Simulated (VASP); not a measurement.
# MnS (P-6m2) in VASP: notebook

Runs on MnS. Level: PBE+U. Tasks: single point.

Everything below comes from runs of VASP 6.6.1. Logs are shortened: lines on timing, memory, paths and dates and some standing lists are left out, and cuts for length are marked.

## 1. The cell of the first run

It takes space group P-6m2 (No. 187, hexagonal). Conventional cell: a = 3.569 Å, b = 3.569 Å, c = 3.483 Å, α = 90.00°, β = 90.00°, γ = 120.00°. Within 3.6 Å of Mn (site symmetry -6m2) lie 6 S at 2.70 Å and 8 Mn at 3.48 to 3.57 Å. S (site symmetry -6m2) has 6 Mn at 2.70 Å and 8 S at 3.48 to 3.57 Å within 3.6 Å.

## 2. Single point, PBE+U, collinear spin, ferromagnetic start

File INCAR:

```
SYSTEM = MnS
ALGO = Normal
EDIFF = 1E-6
ENCUT = 500
GGA = PE
GGA_COMPAT = .FALSE.
ISIF = 2
ISMEAR = 0
ISPIN = 2
LASPH = .TRUE.
LCHARG = .TRUE.
LDAU = .TRUE.
LDAUJ = 0 0
LDAUL = 2 -1
LDAUPRINT = 1
LDAUTYPE = 2
LDAUU = 7 0
LELF = .TRUE.
LMAXMIX = 4
LORBIT = 11
LREAL = .FALSE.
LVHAR = .TRUE.
LWAVE = .FALSE.
MAGMOM = 5 0
NBANDS = 20
NELM = 200
PREC = Accurate
SIGMA = 0.05
```

File KPOINTS:

```
k-points
0
G
  6 6 6
  0 0 0
```

File POSCAR:

```
MnS
1.0
    3.5687095200      0.0000000000      0.0000000000
   -1.7843547600      3.0905931100      0.0000000000
    0.0000000000      0.0000000000      3.4828836900
Mn S
1 1
Direct
    0.0000000000      0.0000000000      0.0000000000
    0.6666666667      0.3333333333      0.5000000000
```

Potentials or basis: VASP PAW PBE potentials, release 64 (Mn_pv, S).

On the command line:

```bash
> cat potpaw_PBE.64/Mn_pv/POTCAR potpaw_PBE.64/S/POTCAR > POTCAR
> mpirun -np 1 vasp_std > vasp.out
```

OUTCAR:

```text
SYSTEM = MnS
   EDIFF = 1E-6
   ENCUT = 500
   GGA = PE
   ISIF = 2
   ISMEAR = 0
   ISPIN = 2
   LASPH = .TRUE.
   LORBIT = 11
   LREAL = .FALSE.
   NELM = 200
   PREC = Accurate

 ion  position               nearest neighbor table
   1  0.000  0.000  0.000-   2 2.70   2 2.70   2 2.70   2 2.70   2 2.70   2 2.70
   2  0.667  0.333  0.500-   1 2.70   1 2.70   1 2.70   1 2.70   1 2.70   1 2.70

  LATTYP: Found a hexagonal cell.
 ALAT       =     3.5687095200
 C/A-ratio  =     0.9759504579

  Lattice vectors:

 A1 = (   3.5687095200,   0.0000000000,   0.0000000000)
 A2 = (  -1.7843547600,   3.0905931100,   0.0000000000)
 A3 = (   0.0000000000,   0.0000000000,   3.4828836900)

Analysis of symmetry for initial positions (statically):
=====================================================================
 Subroutine PRICEL returns:
 Original cell was already a primitive cell.

 Routine SETGRP: Setting up the symmetry group for a
 hexagonal supercell.

 Subroutine GETGRP returns: Found 12 space group operations
 (whereof 12 operations were pure point group operations)
 out of a pool of 24 trial point group operations.

The static configuration has the point symmetry D_3h.

Analysis of symmetry for dynamics (positions and initial velocities):
=====================================================================
 Subroutine PRICEL returns:
 Original cell was already a primitive cell.

 Routine SETGRP: Setting up the symmetry group for a
 hexagonal supercell.

 Subroutine GETGRP returns: Found 12 space group operations
 (whereof 12 operations were pure point group operations)
 out of a pool of 24 trial point group operations.

The dynamic configuration has the point symmetry D_3h.

Analysis of structural, dynamic, and magnetic symmetry:
=====================================================================
 Subroutine PRICEL returns:
 Original cell was already a primitive cell.

 Routine SETGRP: Setting up the symmetry group for a
 hexagonal supercell.

 Subroutine GETGRP returns: Found 12 space group operations
 (whereof 12 operations were pure point group operations)
 out of a pool of 24 trial point group operations.

The overall configuration has the point symmetry D_3h.

 Subroutine INISYM returns: Found 12 space group operations
 (whereof 12 operations are pure point group operations),
 and found     1 'primitive' translations

----------------------------------------------------------------------------------------

                                     Primitive cell

  volume of cell :      38.4142

  direct lattice vectors                    reciprocal lattice vectors
     3.568709520  0.000000000  0.000000000     0.280213336  0.161781245  0.000000000
    -1.784354760  3.090593110  0.000000000     0.000000000  0.323562489  0.000000000
     0.000000000  0.000000000  3.482883690     0.000000000  0.000000000  0.287118402

  length of vectors
     3.568709520  3.568709526  3.482883690     0.323562490  0.323562489  0.287118402

  position of ions in fractional coordinates (direct lattice)
     0.000000000  0.000000000  0.000000000
     0.666666667  0.333333333  0.500000000

  ion indices of the primitive-cell ions
   primitive index   ion index
                 1           1
                 2           2

----------------------------------------------------------------------------------------
[... 60 lines left out ...]
 SYSTEM =  MnS
   PREC   = accura    normal or accurate (medium, high low for compatibility)
   ISTART =      0    job   : 0-new  1-cont  2-samecut
   ICHARG =      2    charge: 1-file 2-atom 10-const
   ISPIN  =      2    spin polarized calculation?
   LNONCOLLINEAR =      F non collinear calculations
   LSORBIT =      F    spin-orbit coupling
   LASPH  =      T    aspherical Exc in radial PAW
   ENCUT  =  500.0 eV  36.75 Ry    6.06 a.u.   6.51  6.51  6.35*2*pi/ulx,y,z
   NELM   =    200;   NELMIN=  2; NELMDL= -5     # of ELM steps
   EDIFF  = 0.1E-05   stopping-criterion for ELM
   LREAL  =      F    real-space projection
[... 7 lines left out ...]
   TEBEG  =    0.0;   TEEND  =   0.0 temperature during run
   PSTRESS=    0.0 pullay stress
   NELECT =      19.0000    total number of electrons
   NUPDOWN=      -1.0000    fix difference up-down
   EMIN   =  10.00;   EMAX   =-10.00  energy-range for DOS
   EFERMI =   0.00;   METHOD = LEGACY
   ISMEAR =     0;   SIGMA  =   0.05  broadening in eV -4-tet -1-fermi 0-gaus
   EFERMI_NEDOS =   21; number of points for ismear=-14 and -15
   IALGO  =     38    algorithm
   IMIX   =      4    mixing-type and parameters
     AMIX     =   0.40;   BMIX     =  1.00
     AMIX_MAG =   1.60;   BMIX_MAG =  1.00
  volume/ion in A,a.u.               =      19.21       129.62
  Fermi-wavevector in a.u.,A,eV,Ry     =   1.294679  2.446588 22.805992  1.676193
  Thomas-Fermi vector in A             =   2.426246
   LORBIT       =     11    0 simple, 1 ext, 2 COOP (PROOUT), +10 PAW based schemes
 LDA+U is selected, type is set to LDAUTYPE =  2
   angular momentum for each species LDAUL =     2   -1
   U (eV)           for each species LDAUU =   7.0  0.0
   J (eV)           for each species LDAUJ =   0.0  0.0
   GGA     = PE    functional components
   LHFCALC =     F    Hartree Fock is set to
   AEXX    =    0.0000 exact exchange contribution
   IVDW    =     0    specifies the selected vdW correction
   LEPSILON=     F    determine dielectric tensor
   LRPA    =     F    only Hartree local field effects (RPA)
 spin polarized calculation
 Gauss-broadening in eV      SIGMA  =   0.05
  energy-cutoff  :      500.00
  volume of cell :       38.41
 maximum number of plane-waves:       997
 NGX is ok and might be reduce to    28

atom =   1  type =  1  l = 2

 onsite density matrix

spin component  1

  0.9455 -0.0000 -0.0000 -0.0000 -0.0000
 -0.0000  0.9603  0.0000 -0.0000  0.0000
 -0.0000  0.0000  0.9439 -0.0000  0.0000
 -0.0000 -0.0000 -0.0000  0.9603 -0.0000
 -0.0000  0.0000  0.0000 -0.0000  0.9455

spin component  2

  0.0166  0.0000  0.0000  0.0000 -0.0000
  0.0000  0.0427 -0.0000  0.0000 -0.0000
  0.0000 -0.0000  0.0099  0.0000  0.0000
  0.0000  0.0000  0.0000  0.0427 -0.0000
 -0.0000 -0.0000  0.0000 -0.0000  0.0166

 occupancies and eigenvectors

  o =  0.0099  v =  0.0000  0.0000  0.0000  0.0000  0.0000  0.0000 -0.0000 -1.0000 -0.0000  0.0000      0.0000  0.0000  0.0000  0.0000  0.0000  0.0000  0.0000  0.0000  0.0000  0.0000
  o =  0.0166  v =  0.0000  0.0000  0.0000  0.0000  0.0000  0.0060  0.0000  0.0000  0.0000  1.0000      0.0000  0.0000  0.0000  0.0000  0.0000  0.0000  0.0000  0.0000  0.0000  0.0000
  o =  0.0166  v =  0.0000  0.0000  0.0000  0.0000  0.0000  1.0000 -0.0000 -0.0000 -0.0000 -0.0060      0.0000  0.0000  0.0000  0.0000  0.0000  0.0000  0.0000  0.0000  0.0000  0.0000
  o =  0.0427  v =  0.0000  0.0000  0.0000  0.0000  0.0000  0.0000 -0.0000  0.0000  1.0000 -0.0000      0.0000  0.0000  0.0000  0.0000  0.0000  0.0000  0.0000  0.0000  0.0000  0.0000
  o =  0.0427  v =  0.0000  0.0000  0.0000  0.0000  0.0000 -0.0000 -1.0000  0.0000 -0.0000  0.0000      0.0000  0.0000  0.0000  0.0000  0.0000  0.0000  0.0000  0.0000  0.0000  0.0000
  o =  0.9439  v =  0.0000  0.0000  1.0000 -0.0000 -0.0000  0.0000  0.0000  0.0000  0.0000  0.0000      0.0000  0.0000  0.0000  0.0000  0.0000  0.0000  0.0000  0.0000  0.0000  0.0000
  o =  0.9455  v =  1.0000  0.0000  0.0000  0.0000  0.0000  0.0000  0.0000  0.0000  0.0000  0.0000      0.0000  0.0000  0.0000  0.0000  0.0000  0.0000  0.0000  0.0000  0.0000  0.0000
  o =  0.9455  v =  0.0000  0.0000 -0.0000 -0.0000 -1.0000  0.0000  0.0000  0.0000  0.0000  0.0000      0.0000  0.0000  0.0000  0.0000  0.0000  0.0000  0.0000  0.0000  0.0000  0.0000
  o =  0.9603  v =  0.0000 -0.0000 -0.0000 -1.0000  0.0000  0.0000  0.0000  0.0000  0.0000  0.0000      0.0000  0.0000  0.0000  0.0000  0.0000  0.0000  0.0000  0.0000  0.0000  0.0000
  o =  0.9603  v =  0.0000 -1.0000  0.0000  0.0000 -0.0000  0.0000  0.0000  0.0000  0.0000  0.0000      0.0000  0.0000  0.0000  0.0000  0.0000  0.0000  0.0000  0.0000  0.0000  0.0000

 number of electron      19.0000018 magnetization       5.0000008

 Free energy of the ion-electron system (eV)
  ---------------------------------------------------
  ext. energy  EPLUGINS =         0.00000000
  ---------------------------------------------------
  free energy    TOTEN  =       -11.89866784 eV

  energy without entropy =      -11.89866784  energy(sigma->0) =      -11.89866784

 E-fermi :   5.7117     XC(G=0): -10.1784

 val. band max:        5.5072286087   @ k =   0.0000   0.0000   0.5000
 cond. band min:       5.9215806407   @ k =   0.5000   0.0000   0.5000
 fundamental gap:      0.4143520320
 Fermi energy:         5.7117270793

 spin component 1

 k-point     1 :       0.0000    0.0000    0.0000
  band No.  band energies     occupation
      1     -45.4145      1.00000
      2     -45.4145      1.00000
      3     -45.3102      1.00000
      4      -7.9392      1.00000
      5      -0.9849      1.00000
      6      -0.9526      1.00000
[... 1097 lines left out ...]
     19      21.9857      0.00000
     20      22.2384      0.00000

 [... further k-points ...]

------------------------ aborting loop because EDIFF is reached ----------------------------------------

  FORCE on cell =-STRESS in cart. coord.  units (eV):
  Direction    XX          YY          ZZ          XY          YZ          ZX
  --------------------------------------------------------------------------------------
  -------------------------------------------------------------------------------------
  Total        0.9520660      0.9520660     -1.5396568      0.0000000      0.0000000      0.0000000
  in kB       39.7086960     39.7086962    -64.2158881      0.0000000      0.0000000      0.0000000
  external PRESSURE =       5.0671680 kB  Pullay stress =       0.0000000 kB

 VOLUME and BASIS-vectors are now :
 -----------------------------------------------------------------------------
  energy-cutoff  :      500.00
  volume of cell :       38.41
      direct lattice vectors                 reciprocal lattice vectors
     3.568709520  0.000000000  0.000000000     0.280213336  0.161781245  0.000000000
    -1.784354760  3.090593110  0.000000000     0.000000000  0.323562489  0.000000000
     0.000000000  0.000000000  3.482883690     0.000000000  0.000000000  0.287118402

 POSITION                                       TOTAL-FORCE (eV/Angst)
 -----------------------------------------------------------------------------------
      0.00000      0.00000      0.00000        -0.000000      0.000000      0.000000
      1.78435      1.03020      1.74144         0.000000      0.000000      0.000000
 -----------------------------------------------------------------------------------
    total drift:                               -0.000000     -0.000000      0.000000

  FREE ENERGIE OF THE ION-ELECTRON SYSTEM (eV)
  ---------------------------------------------------
  free  energy   TOTEN  =       -11.8986678415 eV

  energy  without entropy=      -11.8986678415  energy(sigma->0) =      -11.89866784

 total charge

# of ion       s       p       d       tot
------------------------------------------
    1        0.204   6.146   4.868  11.219
    2        1.329   2.434   0.000   3.762
--------------------------------------------------
tot          1.533   8.580   4.868  14.981

 magnetization (x)

# of ion       s       p       d       tot
------------------------------------------
    1        0.041   0.033   4.617   4.690
    2        0.016   0.024   0.000   0.040
--------------------------------------------------
tot          0.056   0.057   4.617   4.730
```

Wall time 68 s (1 thread of Intel Xeon 8259CL, shared host); peak memory 0.18 GiB.

What came out:

```
Free energy                                           : -11.8987 eV
Pressure                                              : 0.5 GPa
Band gap on the k mesh                                : 0.41 eV (least direct gap 0.69 eV)
Net moment                                            : 5.00 μB per cell
Site moments                                          : Mn +4.69; S +0.04 μB
Valence electrons inside the program's atomic spheres : Mn 11.22; S 3.76
```

Eigenvalues of the final occupation matrices:
```tsv
site	spin	trace	eigenvalues
site 1 d	1	4.76	0.94 0.95 0.95 0.96 0.96
site 1 d	2	0.13	0.01 0.02 0.02 0.04 0.04
```

Caveat: the stress differs along the axes, from -6 to 4 GPa; a cell with one magnetic atom can't hold antiferromagnetic order, which such compounds often take.

## 3. Single point, PBE+U, collinear spin

File INCAR:

```
PREC = Accurate ; ENCUT = 500
EDIFF = 1E-6 ; ISMEAR = 0
SIGMA = 0.05 ; LREAL = F
LASPH = T ; NELM = 200
ALGO = Normal ; ISIF = 2
LWAVE = F ; LCHARG = F
ISPIN = 2 ; MAGMOM = 3.13 -0.08
LORBIT = 11 ; LMAXMIX = 4
LDAU = T ; LDAUTYPE = 2
LDAUL = 2 -1 ; LDAUU = 7 0
LDAUJ = 0 0 ; LDAUPRINT = 1
GGA = PE ; NBANDS = 20
GGA_COMPAT = F
```

File KPOINTS:

```
Automatic mesh
0
Gamma
  6 6 6
```

POSCAR is that of step 2.

Potentials or basis: VASP PAW PBE potentials, release 64 (Mn_pv, S).

On the command line:

```bash
> cat potpaw_PBE.64/Mn_pv/POTCAR potpaw_PBE.64/S/POTCAR > POTCAR
> mpirun -np 1 vasp_std > vasp.out
```

It took 69 s on 1 thread of Intel Xeon 8259CL, shared host; peak memory 0.18 GiB.

Results (log left out):

- Free energy: -11.8987 eV
- Pressure: 0.6 GPa
- Band gap on the k mesh: 0.41 eV (least direct gap 0.69 eV)
- Net moment: 5.00 μB per cell
- Site moments: Mn +4.69; S +0.04 μB
- Valence electrons inside the program's atomic spheres: Mn 11.22; S 3.76

Stress tensor (GPa, compression positive):
```
 4.02  0.00  0.00
 0.00  4.02  0.00
 0.00  0.00 -6.38
```

Levels at points of the mesh, in eV from the valence-band top:
Spin up:
```tsv
k point	band 10	band 11	band 12	band 13	band 14	band 15
(0.00, 0.00, 0.00)	-1.81	-0.37	-0.37	0.80	6.28	7.34
(0.50, 0.00, 0.00)	-4.73	-1.85	-0.25	2.85	6.09	7.14
(0.00, 0.00, 0.50)	-5.17	0.00	0.00	5.17	5.90	9.30
(0.50, 0.00, 0.50)	-3.84	-3.58	-0.28	0.41	5.43	6.03
```
Spin down:
| k point | band 3 | band 4 | band 5 | band 6 | band 7 | band 8 | band 9 | band 10 | band 11 | band 12 |
| --- | --- | --- | --- | --- | --- | --- | --- | --- | --- | --- |
| (0.00, 0.00, 0.00) | -45.81 | -13.27 | -1.65 | -1.07 | -1.07 | 1.35 | 2.93 | 4.37 | 4.37 | 4.63 |
| (0.50, 0.00, 0.00) | -45.81 | -12.16 | -5.23 | -1.74 | -1.36 | 1.94 | 4.07 | 4.38 | 4.86 | 4.88 |
| (0.00, 0.00, 0.50) | -45.83 | -12.38 | -5.93 | -0.58 | -0.58 | 3.46 | 3.46 | 4.21 | 4.21 | 4.74 |
| (0.50, 0.00, 0.50) | -45.82 | -11.54 | -4.38 | -4.08 | -1.63 | 1.02 | 4.23 | 4.78 | 4.83 | 5.22 |

Eigenvalues of the final occupation matrices:
```csv
site,spin,trace,eigenvalues
site 1 d,1,4.76,0.94 0.95 0.95 0.96 0.96
site 1 d,2,0.13,0.01 0.02 0.02 0.04 0.04
```

Caveat: the stress differs along the axes, from -6 to 4 GPa; a cell with one magnetic atom can't hold antiferromagnetic order, which such compounds often take.

## 4. Single point, PBE+U, collinear spin, ferromagnetic start

File INCAR:

```
SYSTEM = MnS
  PREC = Accurate
  ENCUT = 500
  EDIFF = 1E-6
  ISMEAR = 0
  SIGMA = 0.05
  LREAL = .False.
  LASPH = .True.
  NELM = 200
  ALGO = Normal
  ISIF = 2
  LWAVE = .False.
  LCHARG = .True.
  ISPIN = 2
  MAGMOM = 1.04 -0.02
  LORBIT = 11
  LMAXMIX = 4
  LDAU = .True.
  LDAUTYPE = 2
  LDAUL = 2 -1
  LDAUU = 7 0
  LDAUJ = 0 0
  LDAUPRINT = 1
  GGA = PE
  LELF = .True.
  LVHAR = .True.
  NBANDS = 20
  GGA_COMPAT = .False.
```

File KPOINTS:

```
Automatic mesh
0
Gamma
  6 6 6
  0 0 0
```

POSCAR is that of step 3.

On the command line:

```bash
> cat potpaw_PBE.64/Mn_pv/POTCAR potpaw_PBE.64/S/POTCAR > POTCAR
> mpirun -np 1 vasp_std > vasp.out
```

Run time: 1.7 min. Hardware: 1 thread of Intel Xeon 8259CL, shared host; peak memory 0.19 GiB.

The run converged. Its results:

| Property | Result |
| --- | --- |
| Free energy | -11.8987 eV |
| Pressure | 0.6 GPa |
| Band gap on the k mesh | 0.41 eV (least direct gap 0.69 eV) |
| Net moment | 5.00 μB per cell |
| Site moments | Mn +4.69; S +0.04 μB |
| Valence electrons inside the program's atomic spheres | Mn 11.22; S 3.76 |

Stress tensor (GPa, compression positive):
```
 4.02  0.00  0.00
 0.00  4.02  0.00
 0.00  0.00 -6.37
```

Levels at points of the mesh, in eV from the valence-band top:
Spin up:
```
           k point  band 10  band 11  band 12  band 13  band 14  band 15
(0.00, 0.00, 0.00)    -1.81    -0.37    -0.37     0.80     6.28     7.34
(0.50, 0.00, 0.00)    -4.73    -1.85    -0.25     2.85     6.09     7.14
(0.00, 0.00, 0.50)    -5.17     0.00     0.00     5.17     5.90     9.30
(0.50, 0.00, 0.50)    -3.84    -3.58    -0.28     0.41     5.43     6.02
```
Spin down:
```
           k point  band 4  band 5  band 6  band 7  band 8  band 9  band 10  band 11
(0.00, 0.00, 0.00)  -13.27   -1.65   -1.07   -1.07    1.35    2.93     4.37     4.37
(0.50, 0.00, 0.00)  -12.16   -5.23   -1.74   -1.36    1.94    4.07     4.38     4.86
(0.00, 0.00, 0.50)  -12.38   -5.93   -0.58   -0.58    3.46    3.46     4.21     4.21
(0.50, 0.00, 0.50)  -11.54   -4.38   -4.08   -1.63    1.02    4.23     4.78     4.83
```

Eigenvalues of the final occupation matrices:
| site | spin | trace | eigenvalues |
| --- | --- | --- | --- |
| site 1 d | 1 | 4.76 | 0.94 0.95 0.95 0.96 0.96 |
| site 1 d | 2 | 0.13 | 0.01 0.02 0.02 0.04 0.04 |

Caveat: the stress differs along the axes, from -6 to 4 GPa; a cell with one magnetic atom can't hold antiferromagnetic order, which such compounds often take.
